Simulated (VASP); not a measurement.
Here is a VASP 6.6.1 calculation.

Contents of INCAR:

```
SYSTEM = Pt2Cl
PREC = Accurate
ENCUT = 500
EDIFF = 1E-6
ISMEAR = 0
SIGMA = 0.1
LREAL = .FALSE.
LASPH = .TRUE.
NELM = 120
ALGO = Normal
ISIF = 2
LWAVE = .FALSE.
LCHARG = .FALSE.
GGA = PE
NBANDS = 20
GGA_COMPAT = .FALSE.
```

KPOINTS

```
regular mesh
0
G
  12 12 6
  0 0 0
```

The input POSCAR:

```
Pt2Cl
1.0
    2.7693565600      0.0000000000      0.0000000000
   -1.3846782800      2.3983331331      0.0000000000
    0.0000000000      0.0000000000      7.3976072041
Pt Cl
2 1
Direct
    0.0000000000      0.0000000000      0.3286270394
    0.0000000000      0.0000000000      0.6713729606
    0.0000000000      0.0000000000      0.0000000000
```

Potentials or basis: VASP PAW PBE potentials, release 64 (Pt, Cl).

Run with:

```sh
$ cat potpaw_PBE.64/Pt/POTCAR potpaw_PBE.64/Cl/POTCAR > POTCAR
$ mpirun -np 1 vasp_std > vasp.out
```

(1) What does it give for the pressure?

(2) What does it give for the largest force?

(3) Estimate the band gap on the k mesh.

Answers

(1) 4.4 GPa.

(2) 0.025 eV/Å.

(3) zero (an odd number of electrons rules out a gap without spin polarisation).

Caveat: the cell stands under pressure; spin-orbit coupling is left out, which moves the levels of the heavy elements.

Time and hardware: the PBE single point behind this (3 atoms in its input) took 90 s of wall time on one MPI rank of Intel Xeon 8481C. The host was shared, so the time is rough.
